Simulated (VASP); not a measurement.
Here is a VASP 6.6.1 calculation.

Contents of POSCAR:

```
BeCdO2
1.0
    3.0502977081      0.0000000000      0.0000000000
   -1.5251488541      2.6416353043      0.0000000000
    0.0000000000      0.0000000000      5.4421438912
Be Cd O
1 1 2
Direct
    0.3333333333      0.6666666667      0.0146124928
    0.6666666667      0.3333333333      0.5216999833
    0.3333333333      0.6666666667      0.2986104438
    0.6666666667      0.3333333333      0.9150770801
```

The input INCAR.step1:

```
PREC = Accurate
ENCUT = 660
ISMEAR = 0
SIGMA = 0.01
LREAL = False
LASPH = True
NELM = 120
NBANDS = 21
GGA = PE
ALGO = Normal
EDIFF = 1E-5
LWAVE = True
LCHARG = False
GGA_COMPAT = False
```

INCAR.step2

```
PREC = Accurate
ENCUT = 660
EDIFF = 1E-6
ISMEAR = 0
SIGMA = 0.01
LREAL = False
LASPH = True
NELM = 120
ALGO = Normal
ISIF = 2
LWAVE = False
LCHARG = False
METAGGA = R2SCAN
LMIXTAU = True
NBANDS = 21
ISTART = 1
GGA_COMPAT = False
```

KPOINTS

```
regular mesh
0
Gamma
  9 9 4
```

Potentials or basis: VASP PAW PBE potentials, release 64 (Be, Cd, O).

Command:

```console
$ cat potpaw_PBE.64/Be/POTCAR potpaw_PBE.64/Cd/POTCAR potpaw_PBE.64/O/POTCAR > POTCAR
$ cp INCAR.step1 INCAR
$ mpirun -np 1 vasp_std > vasp.out
$ cp INCAR.step2 INCAR
$ mpirun -np 1 vasp_std > vasp.out
```

Predict the pressure.

1.4 GPa.

What does it give for the band gap on the k mesh?

1.25 eV.

Forces in eV/Å, atoms in the order of the input:
```
Be   0.000  0.000  0.075
Cd   0.000  0.000  0.123
O    0.000  0.000 -0.265
O    0.000  0.000  0.066
```

Caveat: the PAW data sets were made with another functional, which shifts forces and pressure a little.

The r2SCAN single point behind this (4 atoms in its input) needed 3 min on one MPI rank of Intel Xeon (Emerald Rapids). The host was shared with other jobs, which can slow a run.
